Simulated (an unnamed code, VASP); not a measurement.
# Two plane-wave programs on MoSe

```
Mo Se
1.0
     0.00000    2.89288    2.89288
     2.89288    0.00000    2.89288
     2.89288    2.89288    0.00000
Mo Se
1 1
Direct
  0.00000 0.00000 0.00000
  0.50000 0.50000 0.50000
```

Alike in both runs: functional PBEsol-based screened hybrid with a share of 0.25 of exact exchange and HFSCREEN = 0.207; k mesh 4 × 4 × 4; occupations fermi-dirac, width 0.05 eV; no spin polarisation.

```csv
,VASP,unnamed code
version,VASP 6.6.1,unnamed code
potentials or method,"VASP PAW PBE potentials, release 64 (Mo_sv, Se)",unnamed-code PAW
plane-wave cutoff (eV),450,420
valence electrons in the cell,20,30
task,single point,band structure
```

|  | VASP | unnamed code | unnamed code less VASP |
| --- | --- | --- | --- |
| gap on the k mesh at the Fermi level (eV) | none | none | - |
| pressure (GPa) | -26.4 | -26.4 | +0.03 |

VASP's potentials were made for PBE, not for PBEsol-based screened hybrid. A gap of «none» marks a metal or a gap that the smearing closes. VASP's potentials hold 20 valence electrons a cell and the unnamed code's 30, so a difference there can come from the potentials and not from the codes.

The k mesh is coarse, so the values compare programs but aren't converged.

Cost of the runs:

|  | VASP | unnamed code |
| --- | --- | --- |
| wall time | not given | 26 s |
| run on | 4 cores (one MPI rank each) | 2 threads |
| processor | Intel Xeon Platinum 8259CL (Skylake/Cascade Lake) | AMD EPYC 7R13 (Zen 3) |
| GPUs | none | 1 NVIDIA H100 GPU |
| launch command | `mpirun -np 4 vasp_std > vasp.out` | not recorded |

Each time is that of a single run on a host shared with other jobs, which can slow it. A run may also have computed things that aren't shown. The unnamed code was a development build. These times show the scale of the cost.
